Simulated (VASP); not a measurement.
# Be (P6_3/mmc) in VASP: further runs

Be is run at these levels: PBE; tasks: relaxation of cell and atoms.

All numbers are computed with VASP 6.6.1; they aren't measurements. Logs are shortened: lines on timing, memory, paths and dates and some standing lists are left out, and cuts for length are marked.

**1. The cell of the first run**

The structure is hexagonal, space group P6_3/mmc (No. 194). The conventional cell has a = 2.263 Å, b = 2.263 Å, c = 3.563 Å, α = 90.00°, β = 90.00°, γ = 120.00°. Be (site symmetry -6m2) has 12 Be at 2.21 to 2.26 Å within 2.9 Å.

**2. Relaxation of cell and atoms, PBE**

INCAR

```
PREC = Accurate
ENCUT = 600
EDIFF = 1E-6
ISMEAR = 0
SIGMA = 0.1
LREAL = F
LASPH = T
NELM = 60
ALGO = Normal
ISIF = 3
LWAVE = F
LCHARG = F
GGA = PE
IBRION = 2
NSW = 100
EDIFFG = -0.01
```

KPOINTS

```
Automatic mesh
0
Gamma
  30 30 16
```

POSCAR

```
Be
1.0
    2.2633770089      0.0000000000      0.0000000000
   -1.1316885044      1.9601419880      0.0000000000
    0.0000000000      0.0000000000      3.5625521927
Be
2
Direct
    0.3333333333      0.6666666667      0.7500000000
    0.6666666667      0.3333333333      0.2500000000
```

Potentials or basis: VASP PAW PBE potentials, release 64 (Be).

Run with:

```console
cat potpaw_PBE.64/Be/POTCAR > POTCAR
mpirun -np 1 vasp_std > vasp.out
```

OUTCAR:

```text
PREC = Accurate
   ENCUT = 600
   EDIFF = 1E-6
   ISMEAR = 0
   LREAL = F
   LASPH = T
   NELM = 60
   ISIF = 3
   GGA = PE
   IBRION = 2
   NSW = 100
   EDIFFG = -0.01

 ion  position               nearest neighbor table
   1  0.333  0.667  0.750-   2 2.21   2 2.21   2 2.21   2 2.21   2 2.21   2 2.21
   2  0.667  0.333  0.250-   1 2.21   1 2.21   1 2.21   1 2.21   1 2.21   1 2.21

  LATTYP: Found a hexagonal cell.
 ALAT       =     2.2633770089
 C/A-ratio  =     1.5739985777

  Lattice vectors:

 A1 = (   2.2633770089,   0.0000000000,   0.0000000000)
 A2 = (  -1.1316885044,   1.9601419880,   0.0000000000)
 A3 = (   0.0000000000,   0.0000000000,   3.5625521927)

Analysis of symmetry for initial positions (statically):
=====================================================================
 Subroutine PRICEL returns:
 Original cell was already a primitive cell.

 Routine SETGRP: Setting up the symmetry group for a
 hexagonal supercell.

 Subroutine GETGRP returns: Found 24 space group operations
 (whereof 12 operations were pure point group operations)
 out of a pool of 24 trial point group operations.

The static configuration has the point symmetry D_3d.
 The point group associated with its full space group is D_6h.

Analysis of symmetry for dynamics (positions and initial velocities):
=====================================================================
 Subroutine PRICEL returns:
 Original cell was already a primitive cell.

 Routine SETGRP: Setting up the symmetry group for a
 hexagonal supercell.

 Subroutine GETGRP returns: Found 24 space group operations
 (whereof 12 operations were pure point group operations)
 out of a pool of 24 trial point group operations.

The dynamic configuration has the point symmetry D_3d.
 The point group associated with its full space group is D_6h.

 Subroutine INISYM returns: Found 24 space group operations
 (whereof 12 operations are pure point group operations),
 and found     1 'primitive' translations

----------------------------------------------------------------------------------------

                                     Primitive cell

  volume of cell :      15.8054

  direct lattice vectors                    reciprocal lattice vectors
     2.263377009  0.000000000  0.000000000     0.441817689  0.255083562  0.000000000
    -1.131688504  1.960141988  0.000000000     0.000000000  0.510167124  0.000000000
     0.000000000  0.000000000  3.562552193     0.000000000  0.000000000  0.280697642

  length of vectors
     2.263377009  2.263377009  3.562552193     0.510167124  0.510167124  0.280697642

  position of ions in fractional coordinates (direct lattice)
     0.333333333  0.666666667  0.750000000
     0.666666667  0.333333333  0.250000000

  ion indices of the primitive-cell ions
   primitive index   ion index
                 1           1
                 2           2

----------------------------------------------------------------------------------------

 KPOINTS: Automatic mesh

Automatic generation of k-mesh.
 Grid dimensions read from file:
 generate k-points for:   30   30   16

 Generating k-lattice:

  Cartesian coordinates                     Fractional coordinates (reciprocal lattice)
     0.014727256  0.008502785  0.000000000     0.033333333  0.000000000  0.000000000
     0.000000000  0.017005571  0.000000000     0.000000000  0.033333333  0.000000000
     0.000000000  0.000000000  0.017543603     0.000000000  0.000000000  0.062500000

  Length of vectors
[... 55 lines left out ...]
   EDIFF  = 0.1E-05   stopping-criterion for ELM
   LREAL  =      F    real-space projection
   EDIFFG = -.1E-01   stopping-criterion for IOM
   NSW    =    100    number of steps for IOM
   IBRION =      2    ionic relax: 0-MD 1-quasi-New 2-CG
   NFREE  =      1    steps in history (QN), initial steepest desc. (CG)
   ISIF   =      3    stress and relaxation
   ISYM   =      2    0-nonsym 1-usesym 2-fastsym
   POTIM  = 0.5000    time-step for ionic-motion
   TEBEG  =    0.0;   TEEND  =   0.0 temperature during run
   PSTRESS=    0.0 pullay stress
   NELECT =       4.0000    total number of electrons
   NUPDOWN=      -1.0000    fix difference up-down
   EMIN   =  10.00;   EMAX   =-10.00  energy-range for DOS
   EFERMI =   0.00;   METHOD = LEGACY
   ISMEAR =     0;   SIGMA  =   0.10  broadening in eV -4-tet -1-fermi 0-gaus
   EFERMI_NEDOS =   21; number of points for ismear=-14 and -15
   IALGO  =     38    algorithm
   IMIX   =      4    mixing-type and parameters
     AMIX     =   0.40;   BMIX     =  1.00
     AMIX_MAG =   1.60;   BMIX_MAG =  1.00
  volume/ion in A,a.u.               =       7.90        53.33
  Fermi-wavevector in a.u.,A,eV,Ry     =   1.035523  1.956854 14.589625  1.072307
  Thomas-Fermi vector in A             =   2.169870
   LORBIT       =      0    0 simple, 1 ext, 2 COOP (PROOUT), +10 PAW based schemes
   GGA     = PE    functional components
   LHFCALC =     F    Hartree Fock is set to
   AEXX    =    0.0000 exact exchange contribution
   IVDW    =     0    specifies the selected vdW correction
   LEPSILON=     F    determine dielectric tensor
   LRPA    =     F    only Hartree local field effects (RPA)
 conjugate gradient relaxation of ions
 non-spin polarized calculation
 Gauss-broadening in eV      SIGMA  =   0.10
  energy-cutoff  :      600.00
  volume of cell :       15.81
 maximum number of plane-waves:       545
   NGX =  9   NGY =  9   NGZ = 15

--------------------------------------- Ionic step        1  -------------------------------------------

 number of electron       4.0000000 magnetization

 Free energy of the ion-electron system (eV)
  ---------------------------------------------------
  ext. energy  EPLUGINS =         0.00000000
  ---------------------------------------------------
  free energy    TOTEN  =        -7.53572185 eV

  energy without entropy =       -7.53531840  energy(sigma->0) =       -7.53552013

------------------------ aborting loop because EDIFF is reached ----------------------------------------

  FORCE on cell =-STRESS in cart. coord.  units (eV):
  Direction    XX          YY          ZZ          XY          YZ          ZX
  --------------------------------------------------------------------------------------
  -------------------------------------------------------------------------------------
  Total        0.0324946      0.0324946      0.0086921      0.0000000      0.0000000     -0.0000000
  in kB        3.2939396      3.2939396      0.8811055      0.0000000      0.0000000     -0.0000000
  external PRESSURE =       2.4896615 kB  Pullay stress =       0.0000000 kB

 VOLUME and BASIS-vectors are now :
 -----------------------------------------------------------------------------
  energy-cutoff  :      600.00
  volume of cell :       15.81
      direct lattice vectors                 reciprocal lattice vectors
     2.263377009  0.000000000  0.000000000     0.441817689  0.255083562  0.000000000
    -1.131688504  1.960141988  0.000000000     0.000000000  0.510167124  0.000000000
     0.000000000  0.000000000  3.562552193     0.000000000  0.000000000  0.280697642

 POSITION                                       TOTAL-FORCE (eV/Angst)
 -----------------------------------------------------------------------------------
     -0.00000      1.30676      2.67191         0.000000     -0.000000      0.000000
      1.13169      0.65338      0.89064        -0.000000      0.000000      0.000000
 -----------------------------------------------------------------------------------
    total drift:                                0.000000     -0.000000      0.000000

  FREE ENERGIE OF THE ION-ELECTRON SYSTEM (eV)
  ---------------------------------------------------
  free  energy   TOTEN  =        -7.5357218524 eV

  energy  without entropy=       -7.5353183990  energy(sigma->0) =       -7.53552013

--------------------------------------- Ionic step        2  -------------------------------------------

 number of electron       4.0000000 magnetization

 Free energy of the ion-electron system (eV)
  ---------------------------------------------------
  ext. energy  EPLUGINS =         0.00000000
  ---------------------------------------------------
  free energy    TOTEN  =        -7.53575171 eV

  energy without entropy =       -7.53535360  energy(sigma->0) =       -7.53555265

 E-fermi :   7.0014     XC(G=0): -10.6012

 val. band max:        6.9794585982   @ k =   0.2667   0.1667   0.0625
 cond. band min:       7.0441434479   @ k =   0.2000   0.2000   0.0000
 fundamental gap:      0.0646848497
 Fermi energy:         7.0013764768

 k-point     1 :       0.0000    0.0000    0.0000
  band No.  band energies     occupation
      1      -4.3299      2.00000
      2       2.5867      2.00000
      3       8.1384      0.00000
      4      22.9736      0.00000
      5      22.9736      0.00000
      6      25.8234      0.00000
[... 199 lines left out ...]
 k-point    24 :       0.2667    0.0333    0.0000
  band No.  band energies     occupation
      1      -1.9977      2.00000
      2       5.6140      2.00000
      3       8.1708      0.00000
      4      14.1248      0.00000
      5      17.8047      0.00000
      6      21.4475      0.00000

 [... further k-points ...]

------------------------ aborting loop because EDIFF is reached ----------------------------------------

  FORCE on cell =-STRESS in cart. coord.  units (eV):
  Direction    XX          YY          ZZ          XY          YZ          ZX
  --------------------------------------------------------------------------------------
  -------------------------------------------------------------------------------------
  Total        0.0055081      0.0055081     -0.0010942      0.0000000      0.0000000      0.0000000
  in kB        0.5573585      0.5573585     -0.1107188      0.0000000      0.0000000      0.0000000
  external PRESSURE =       0.3346660 kB  Pullay stress =       0.0000000 kB

 VOLUME and BASIS-vectors are now :
 -----------------------------------------------------------------------------
  energy-cutoff  :      600.00
  volume of cell :       15.83
      direct lattice vectors                 reciprocal lattice vectors
     2.265151071  0.000000000 -0.000000000     0.441471658  0.254883781 -0.000000000
    -1.132575535  1.961678371  0.000000000    -0.000000000  0.509767562  0.000000000
     0.000000000  0.000000000  3.563299132     0.000000000 -0.000000000  0.280638802

 POSITION                                       TOTAL-FORCE (eV/Angst)
 -----------------------------------------------------------------------------------
     -0.00000      1.30779      2.67247         0.000000     -0.000000      0.000000
      1.13258      0.65389      0.89082        -0.000000      0.000000      0.000000
 -----------------------------------------------------------------------------------
    total drift:                                0.000000     -0.000000      0.000000

  FREE ENERGIE OF THE ION-ELECTRON SYSTEM (eV)
  ---------------------------------------------------
  free  energy   TOTEN  =        -7.5357517078 eV

  energy  without entropy=       -7.5353536008  energy(sigma->0) =       -7.53555265

 reached required accuracy - stopping structural energy minimisation
```

It took 28 s on 1 thread of Intel Xeon 6975P-C (Granite Rapids), shared host; peak memory 0.2 GiB.

Results:

```yaml
Free_energy: -7.5358 eV
Relaxed_volume: 7.92 Å³/atom
Relaxed_cell: a = 2.265 Å, b = 2.265 Å, c = 3.563 Å, α = 90.00°, β = 90.00°, γ = 120.00°
Space_group_after_relaxing_to_0.1_Å: P6_3/mmc (No. 194)
Energy_gained_by_relaxing: 0.0 meV/atom
Ionic_steps: 2
Pressure_after_relaxing: 0.0 GPa
Band_gap_on_the_k_mesh: zero (bands 2 and 3 overlap by 2.16 eV)
```

Final structure:
```yaml
crystal:
  lattice:
    - [2.26515, 0.00000, 0.00000]
    - [-1.13258, 1.96168, 0.00000]
    - [0.00000, 0.00000, 3.56330]
  atoms:
    - { symbol: Be, position: [0.33333, 0.66667, 0.75000] }
    - { symbol: Be, position: [0.66667, 0.33333, 0.25000] }
```

Levels at points of the mesh, in eV from the Fermi level:
```
           k point  band 1  band 2  band 3  band 4  band 5
(0.00, 0.00, 0.00)  -11.33   -4.41    1.14   15.97   15.97
(0.50, 0.00, 0.00)   -4.99   -3.12    3.65    6.51    6.77
(0.00, 0.00, 0.50)   -9.17   -9.17   10.74   10.74   17.62
(0.50, 0.00, 0.50)   -3.61   -3.61    1.58    1.58   12.01
```

**3. Relaxation of cell and atoms, PBE**

INCAR

```
PREC = Accurate
ENCUT = 600
EDIFF = 1E-7
ISMEAR = -1
SIGMA = 0.15
LREAL = False
LASPH = True
NELM = 100
ALGO = Fast
ISIF = 3
LWAVE = False
LCHARG = False
GGA = PE
IBRION = 2
NSW = 80
EDIFFG = -0.001
```

KPOINTS

```
regular mesh
0
Gamma
  30 30 16
```

POSCAR

```
Be
1.0
    2.2642877637      0.0000000000      0.0000000000
   -1.1321438818      1.9609307249      0.0000000000
    0.0000000000      0.0000000000      3.5612644735
Be
2
Direct
    0.3333333333      0.6666666667      0.7500000000
    0.6666666667      0.3333333333      0.2500000000
```

Potentials or basis: VASP PAW PBE potentials, release 64 (Be).

Run with:

```console
cat potpaw_PBE.64/Be/POTCAR > POTCAR
mpirun -np 1 vasp_std > vasp.out
```

It took 47 s on 1 thread of Intel Xeon 6975P-C (Granite Rapids), shared host; peak memory 0.21 GiB.

Results (log left out):

| Property | Result |
| --- | --- |
| Free energy | -7.5396 eV |
| Relaxed volume | 7.92 Å³/atom |
| Relaxed cell | a = 2.265 Å, b = 2.265 Å, c = 3.565 Å, α = 90.00°, β = 90.00°, γ = 120.00° |
| Space group after relaxing (to 0.1 Å) | P6_3/mmc (No. 194) |
| Energy gained by relaxing | 0.0 meV/atom |
| Ionic steps | 3 |
| Pressure after relaxing | 0.0 GPa |
| Band gap on the k mesh | zero (bands 2 and 3 overlap by 2.15 eV) |

Final structure:
```
CELL_PARAMETERS angstrom
2.26499 0.00000 0.00000
-1.13250 1.96154 0.00000
0.00000 0.00000 3.56521
ATOMIC_POSITIONS crystal
Be 0.33333 0.66667 0.75000
Be 0.66667 0.33333 0.25000
```

Levels at points of the mesh, in eV from the Fermi level:
```tsv
k point	band 1	band 2	band 3	band 4	band 5
(0.00, 0.00, 0.00)	-11.38	-4.47	1.08	15.93	15.93
(0.50, 0.00, 0.00)	-5.04	-3.17	3.60	6.45	6.71
(0.00, 0.00, 0.50)	-9.21	-9.21	10.67	10.67	17.58
(0.50, 0.00, 0.50)	-3.65	-3.65	1.53	1.53	11.97
```

The gap in the log of VASP goes by the Fermi energy; the results here count the filled bands.